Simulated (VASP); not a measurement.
Set up this calculation in VASP 6.6.1, as the native input.

* Task: single point
* Functional: PBE
* Potentials or basis: VASP PAW PBE potentials, release 64 (Co)
* Cutoff: 520 eV
* k mesh: 6 × 6 × 4
* Occupations: gaussian, width 0.1 eV
* Spin: no spin polarisation
* Dipole correction: no
* Further INCAR settings: ALGO = Normal; EDIFF = 1e-07; NBANDS = 26

The structure of Co lies in POSCAR:

```
Co
1.0
    2.1248718602     -1.2265718824     -0.0358487079
    2.1248718602      1.2265718824     -0.0358487079
   -1.2796610702      0.0000000000      7.9481841085
Co
4
Direct
   -0.1247532557     -0.1247532557      0.1247563973
    1.1247532557      1.1247532557      0.8752436027
    0.7082089347      0.7082089347      0.6255225273
    0.2917910653      0.2917910653      0.3744774727
```

These files were run (other wordings do the same):

INCAR

```
SYSTEM = Co
PREC = Accurate
ENCUT = 520
EDIFF = 1E-7
ISMEAR = 0
SIGMA = 0.1
LREAL = .FALSE.
LASPH = .TRUE.
NELM = 100
ALGO = Normal
ISIF = 2
LWAVE = .FALSE.
LCHARG = .FALSE.
GGA = PE
NBANDS = 26
```

KPOINTS

```
Automatic mesh
0
G
  6 6 4
  0 0 0
```

Potentials or basis: VASP PAW PBE potentials, release 64 (Co).

Launch:

```sh
$ cat potpaw_PBE.64/Co/POTCAR > POTCAR
$ mpirun -np 1 vasp_std > vasp.out
```

Results of the run:

```json
{
 "Pressure": "-0.7 GPa",
 "Largest force": "0.006 eV/Å",
 "Band gap on the k mesh": "zero (band 18 reaches 11.27 eV, above the bottom of band 19 at 10.20 eV)"
}
```

Caveat: the k points lie up to 0.49 Å⁻¹ apart; the run has no spin polarisation.

It took 48 s on 1 thread of Intel(R) Xeon(R) Platinum 8488C (Sapphire Rapids) (shared host), peak memory 0.17 GiB.
